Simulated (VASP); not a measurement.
Be3SeO2:

```xyz
6
Lattice="2.5997 0.0000 0.0000 0.0000 2.5997 0.0000 0.0000 0.0000 8.3725" Properties=species:S:1:pos:R:3 pbc="T T T"
Be    0.0000    0.0000    6.4350
Be    0.0000    0.0000    1.9374
Be    0.0000    0.0000    4.1862
Se    1.2999    1.2999    0.0000
O     1.2999    1.2999    2.9139
O     1.2999    1.2999    5.4586
```

The cell was generated, and may not be a known phase.

- Program: VASP 6.6.1
- Task: relaxation of cell and atoms
- Functional: PBE
- Potentials or basis: VASP PAW PBE potentials, release 64 (Be, Se, O)
- Cutoff: 800 eV
- k mesh: 14 × 14 × 6
- Occupations: gaussian, width 0.1 eV
- Spin: no spin polarisation

At the start: pressure -1.4 GPa; volume 9.43 Å³/atom.

Q: How do energy, volume and symmetry change on relaxing?

A: Over 65 steps the energy falls by 778.8 meV/atom and the volume is 12.93 Å³/atom (+37.1 %); space group P4/mmm (No. 123, to 0.1 Å) before and after.

The path:
| step | energy change (eV) | largest force (eV/Å) | pressure (GPa) | volume (Å³) |
| --- | --- | --- | --- | --- |
| 1 | 0.0000 | 0.3809 | -1.38 | 56.59 |
| 3 | -0.0335 | 0.3543 | 2.06 | 55.57 |
| 5 | -0.1050 | 0.1602 | -0.41 | 58.28 |
| 7 | -0.1360 | 0.6050 | -2.21 | 60.88 |
| 9 | -0.4925 | 1.7224 | -5.21 | 71.91 |
| 11 | -0.5135 | 1.4370 | -4.92 | 71.04 |
| 13 | -0.5183 | 1.4712 | -4.97 | 71.18 |
| 15 | -0.5360 | 1.6341 | -5.20 | 71.80 |
| 17 | -0.5620 | 1.8781 | -5.50 | 72.66 |
| 19 | -0.6917 | 1.8797 | -5.49 | 72.84 |
| 21 | -1.1846 | 1.9874 | -5.28 | 73.51 |
| 23 | -2.4024 | 3.0460 | -2.97 | 75.55 |
| 25 | -2.3131 | 3.8345 | -1.81 | 75.99 |
| 27 | -3.6511 | 2.0722 | 4.50 | 75.00 |
| 29 | -3.9280 | 1.0535 | 10.83 | 74.16 |
| 31 | -4.2273 | 0.4621 | -0.56 | 81.33 |
| 33 | -4.2815 | 0.3870 | -0.25 | 81.89 |
| 35 | -4.2989 | 0.3334 | 0.13 | 82.38 |
| 37 | -4.3605 | 0.2433 | -1.82 | 83.19 |
| 39 | -4.4181 | 0.3770 | -4.26 | 84.09 |
| 41 | -4.5389 | 0.4036 | -1.96 | 81.10 |
| 43 | -4.6243 | 0.4157 | 2.84 | 75.89 |
| 45 | -4.6570 | 0.1886 | 1.07 | 75.67 |
| 47 | -4.6698 | 0.0484 | -0.32 | 77.41 |
| 49 | -4.6707 | 0.0431 | 0.21 | 77.20 |
| 51 | -4.6710 | 0.0297 | 0.10 | 77.34 |
| 53 | -4.6712 | 0.0247 | -0.02 | 77.53 |
| 55 | -4.6716 | 0.0412 | 0.15 | 77.57 |
| 57 | -4.6718 | 0.0401 | 0.09 | 77.61 |
| 59 | -4.6721 | 0.0359 | -0.16 | 77.77 |
| 61 | -4.6722 | 0.0333 | -0.27 | 77.84 |
| 63 | -4.6727 | 0.0047 | -0.08 | 77.66 |
| 65 | -4.6728 | 0.0082 | -0.03 | 77.58 |

Final structure:
```
CELL_PARAMETERS angstrom
2.41429 0.00000 0.00000
0.00000 2.41429 0.00000
0.00000 0.00000 13.30921
ATOMIC_POSITIONS crystal
Be 0.00000 0.00000 0.73815
Be 0.00000 0.00000 0.26185
Be 0.00000 0.00000 0.50000
Se 0.50000 0.50000 0.00000
O 0.50000 0.50000 0.26254
O 0.50000 0.50000 0.73746
```

Caveat: the volume moved by over 15 % at a fixed basis, so the end points are rough; this functional lacks dispersion, which binds layers or chains, so the pressure and a relaxed spacing across them are unreliable.

Cost: the PBE cell relaxation behind this (6 atoms in its input) needed 27 min of wall time on 8 MPI ranks of Intel Xeon Platinum 8259CL (Skylake/Cascade Lake). The command was `mpirun -np 8 vasp_std > vasp.out`. The host was shared with other jobs.
